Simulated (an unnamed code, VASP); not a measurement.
Cu2NiO3: VASP beside the unnamed code

```xyz
6
Lattice="2.6238 0.0000 0.0000 0.0000 2.6238 0.0000 0.0000 0.0000 7.9401" Properties=species:S:1:pos:R:3 pbc="T T T"
Cu    1.3119    1.3119    2.6749
Cu    1.3119    1.3119    5.2652
Ni    1.3119    1.3119    0.0000
O     0.0000    0.0000    6.7178
O     0.0000    0.0000    1.2223
O     0.0000    0.0000    3.9700
```

Change from the starting cell: species swapped into the Li3Tl2Cd type (P4/mmm, No. 123).

Alike in both runs: functional PBE; k mesh 6 × 6 × 2; occupations gaussian, width 0.1 eV; collinear spin.

The unnamed code relaxed the structure, and its values are those at the end. VASP's run is a single point on that final structure, the one shown.

|  | VASP | unnamed code |
| --- | --- | --- |
| version | VASP 6.6.1 | unnamed code |
| potentials or method | VASP PAW PBE potentials, release 64 (Cu, Ni, O) | scalar-relativistic, plane waves, PAW |
| plane-wave cutoff (eV) | 520 | 420 |
| valence electrons in the cell | 50 | 74 |

|  | VASP | unnamed code | unnamed code less VASP |
| --- | --- | --- | --- |
| gap on the k mesh at the Fermi level (eV) | none | none | - |
| pressure (GPa) | -0.1 | 0.0 | +0.03 |
| rms of the force components (eV/Å) | 0.012 | 0.001 | -0.0107 |
| net moment per atom (μB) | 0.27 | 0.27 | -0.001 |
| size of the moment on the site where the two differ most (μB) | 1.39 | 1.43 | +0.042 |

Site moments also hang on the region over which each program counts them. A gap of «none» marks a metal or a gap that the smearing closes. VASP's potentials hold 50 valence electrons a cell and the unnamed code's 74, so a difference there can come from the potentials and not from the codes.

The k mesh is coarse, so the values compare programs but aren't converged.

How long it took:

- unnamed code: 193 s of wall time on 1 thread of an Intel Xeon at 2.5 GHz (Skylake/Cascade Lake), started by `dft run input.yaml --threads 1 --pin off --max-ram 2560MiB --backend cpu --events-out ev --progress --plain --runs-dir out`.

Each run was timed once on a shared host, so it is rough. The unnamed code's time covers its whole relaxation, of 7 steps. The unnamed code was a development build. These times show the scale of the cost.
